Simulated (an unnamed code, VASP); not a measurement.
## Two plane-wave programs on SiSeS

File INCAR:

```
ALGO = Normal ; DIPOL = 0.5 0.5 0.304
EDIFF = 1E-7 ; ENCUT = 520
GGA = PE ; GGA_COMPAT = False
IDIPOL = 3 ; ISIF = 2
ISMEAR = -1 ; LASPH = True
LCHARG = True ; LDIPOL = True
LORBIT = 11 ; LORBMOM = True
LREAL = False ; LSORBIT = True
LVACPOTAV = True ; LVHAR = True
LWAVE = False ; MAGMOM = 0 0 0 0 0 0 0 0 0
NBANDS = 29 ; NELM = 150
PREC = Accurate ; SIGMA = 0.02
```

The input KPOINTS:

```
k-points
0
Gamma
  12 12 1
```

File POSCAR:

```
SiSeS
1.0
    3.3346699839      0.0000000000      0.0000000000
   -1.6673349919      2.8879089193      0.0000000000
    0.0000000000      0.0000000000     29.5719780424
Si S Se
1 1 1
Direct
    0.3333333333      0.6666666667      0.3061146310
    0.6666666667      0.3333333333      0.3544136492
    0.6666666667      0.3333333333      0.2524982330
```

Input for the unnamed code:

```yaml
crystal:
  lattice:
    - [3.3346699839, 0.0, 0.0]
    - [-1.6673349919, 2.8879089193, 0.0]
    - [0.0, 0.0, 29.5719780424]
  atoms:
    - { symbol: Si, position: [0.3333333333, 0.6666666667, 0.306114631] }
    - { symbol: S, position: [0.6666666667, 0.3333333333, 0.3544136492] }
    - { symbol: Se, position: [0.6666666667, 0.3333333333, 0.252498233] }
  periodic: [true, true, false]
kpoints:
  mp_grid: { grid: [12, 12, 1] }
  band_path:
    path: [[0.0, 0.0, 0.0], [0.5, 0.0, 0.0], [0.3333333333, 0.3333333333, 0.0]]
    npoints: 1
hamiltonian:
  xc: pbe
scf:
  occupations: { method: fermi_dirac, width: 0.02 }
  n_extra_bands: 8
magnetization:
  noncollinear: true
  spin_orbit: true
output:
  forces: true
  stress: true
  eigenvalues: true
```

Alike in both runs: task single point; functional PBE; k mesh 12 × 12 × 1; occupations fermi-dirac, width 0.02 eV; non-collinear spin, spin-orbit coupling.

```csv
,VASP,unnamed code
version,VASP 6.6.1,unnamed code
potentials or method,"VASP PAW PBE potentials, release 64 (Si, S, Se)","plane waves, PAW"
plane-wave cutoff (eV),520,420
valence electrons in the cell,16,26
```

```tsv
	VASP	unnamed code	unnamed code less VASP
rms of the force components (eV/Å)	0.223	0.213	-0.0096
net moment per atom (μB)	0.00	0.00	0.000
```

Atom by atom the forces differ by 0.015 eV/Å (rms over components). The functional is the same, so the differences come from potentials, cutoffs and numerics. VASP's potentials hold 16 valence electrons a cell and the unnamed code's 26, so a difference there can come from the potentials and not from the codes.

Cost of the runs:

|  | unnamed code | VASP |
| --- | --- | --- |
| wall time | 26 s | not given |
| run on | 4 threads | 1 core |
| processor | AMD EPYC 7R43 (Zen 3) | Intel Xeon Platinum 8488C (Sapphire Rapids) |
| launch command | `dft run input.yaml --threads 4 --pin off --max-ram 5529MiB --backend cpu --events-out ev --progress --plain --runs-dir out` | `mpirun -np 1 vasp_ncl > vasp.out` |

Each run was timed once on a host shared with other jobs, which can slow it. A run may also have computed things that aren't shown. The unnamed code was a development build. These times show the scale of the cost.
